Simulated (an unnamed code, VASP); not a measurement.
**One calculation of TiAl, two programs**

The input INCAR:

```
ALGO = Normal ; EDIFF = 1E-7
EDIFFG = -0.04 ; ENCUT = 550
GGA = PE ; GGA_COMPAT = F
IBRION = 2 ; ISIF = 3
ISMEAR = 0 ; ISYM = 0
KPAR = 8 ; LASPH = T
LCHARG = F ; LREAL = F
LWAVE = F ; NELM = 120
NELMIN = 4 ; NSW = 45
PREC = Accurate ; SIGMA = 0.1
```

The input KPOINTS:

```
k-points
0
Gamma
  3 3 3
```

File POSCAR:

```
TiAl
1.0
   -5.0239078865      4.2942833995     -1.4989986092
   -5.2241928560     -1.3830745291      5.2429105480
    1.5331057067      4.3548028918      5.1031450709
Al Ti
10 10
Direct
    0.4902931076      0.4465508325      0.9838741524
    0.1040646687      0.6506210756      0.1063129494
    0.6949531549      0.6517997918      0.1876682128
    0.8029913744      0.2457786466      0.2948270231
    0.3063571742      0.8449740034      0.3078805405
    0.4120125154      0.4465155359      0.3998986412
    0.5107645544      0.0461731376      0.5099669994
    0.9832747870      0.4532275467      0.4918702563
    0.8834554620      0.8495799530      0.4035118362
    0.1872133054      0.6477621984      0.6942481092
    0.0209900896      0.0500986883      0.0275727091
    0.5978987532      0.0471846641      0.1032681396
    0.2144126852      0.2543408217      0.2170646917
    0.0996632169      0.0425508934      0.5915848014
    0.5892076784      0.6466627975      0.5970157849
    0.7168432651      0.2439341760      0.7138767733
    0.2944954119      0.2514156824      0.7725146311
    0.8099102640      0.8648938889      0.8136341402
    0.9014569012      0.4485959706      0.9022980507
    0.3977096133      0.8561561591      0.8877093057
```

Input for the unnamed code:

```yaml
crystal:
  lattice:
    - [-5.0239078865, 4.2942833995, -1.4989986092]
    - [-5.224192856, -1.3830745291, 5.242910548]
    - [1.5331057067, 4.3548028918, 5.1031450709]
  atoms:
    - { symbol: Al, position: [0.4902931076, 0.4465508325, 0.9838741524] }
    - { symbol: Al, position: [0.1040646687, 0.6506210756, 0.1063129494] }
    - { symbol: Al, position: [0.6949531549, 0.6517997918, 0.1876682128] }
    - { symbol: Al, position: [0.8029913744, 0.2457786466, 0.2948270231] }
    - { symbol: Al, position: [0.3063571742, 0.8449740034, 0.3078805405] }
    - { symbol: Al, position: [0.4120125154, 0.4465155359, 0.3998986412] }
    - { symbol: Al, position: [0.5107645544, 0.0461731376, 0.5099669994] }
    - { symbol: Al, position: [0.983274787, 0.4532275467, 0.4918702563] }
    - { symbol: Al, position: [0.883455462, 0.849579953, 0.4035118362] }
    - { symbol: Al, position: [0.1872133054, 0.6477621984, 0.6942481092] }
    - { symbol: Ti, position: [0.0209900896, 0.0500986883, 0.0275727091] }
    - { symbol: Ti, position: [0.5978987532, 0.0471846641, 0.1032681396] }
    - { symbol: Ti, position: [0.2144126852, 0.2543408217, 0.2170646917] }
    - { symbol: Ti, position: [0.0996632169, 0.0425508934, 0.5915848014] }
    - { symbol: Ti, position: [0.5892076784, 0.6466627975, 0.5970157849] }
    - { symbol: Ti, position: [0.7168432651, 0.243934176, 0.7138767733] }
    - { symbol: Ti, position: [0.2944954119, 0.2514156824, 0.7725146311] }
    - { symbol: Ti, position: [0.809910264, 0.8648938889, 0.8136341402] }
    - { symbol: Ti, position: [0.9014569012, 0.4485959706, 0.9022980507] }
    - { symbol: Ti, position: [0.3977096133, 0.8561561591, 0.8877093057] }
  symmetry: { detect: false }
basis:
  ecutwfc: 420
kpoints:
  mp_grid: { grid: [3, 3, 3] }
hamiltonian:
  xc: pbe
scf:
  occupations: { method: gaussian, width: 0.1 }
  lower_state_search: "off"
output:
  forces: true
  stress: true
  eigenvalues: true
relax:
  adjacent_minimum: "off"
  f_tol: 0.04
  max_steps: 25
  cell: { stress_tol: 0.3 }
```

Alike in both runs: task relaxation of cell and atoms; functional PBE; k mesh 3 × 3 × 3; occupations gaussian, width 0.1 eV; no spin polarisation.

```csv
,VASP,unnamed code
version,VASP 6.6.1,unnamed code
potentials or method,"VASP PAW PBE potentials, release 64 (Al, Ti_sv)","scalar-relativistic, plane waves, PAW"
plane-wave cutoff (eV),550,420
valence electrons in the cell,150,150
```

The unnamed code gave:

```
gap on the k mesh at the Fermi level, each at its own relaxed structure (eV)  : none
relaxed volume (Å³/atom)                                                      : 16.52
relaxed length of the cell vector where the two differ most in proportion (Å) : 7.549
```

Estimate VASP's values.

gap on the k mesh at the Fermi level, each at its own relaxed structure (eV): none; relaxed volume (Å³/atom): 16.52; relaxed length of the cell vector where the two differ most in proportion (Å): 7.547.

A gap of «none» marks a metal or a gap that the smearing closes.

Run times:

- unnamed code: 45 s of wall time on 4 threads of an AMD EPYC 7R43 (Zen 3), started by `dft run input.yaml --threads 4 --pin off --max-ram 9216MiB --backend cpu --events-out ev --progress --plain --runs-dir out`.

Each run was timed once on a host shared with other jobs, which can slow it. The unnamed code's time covers its whole relaxation, of 4 steps. The unnamed code was a development build.
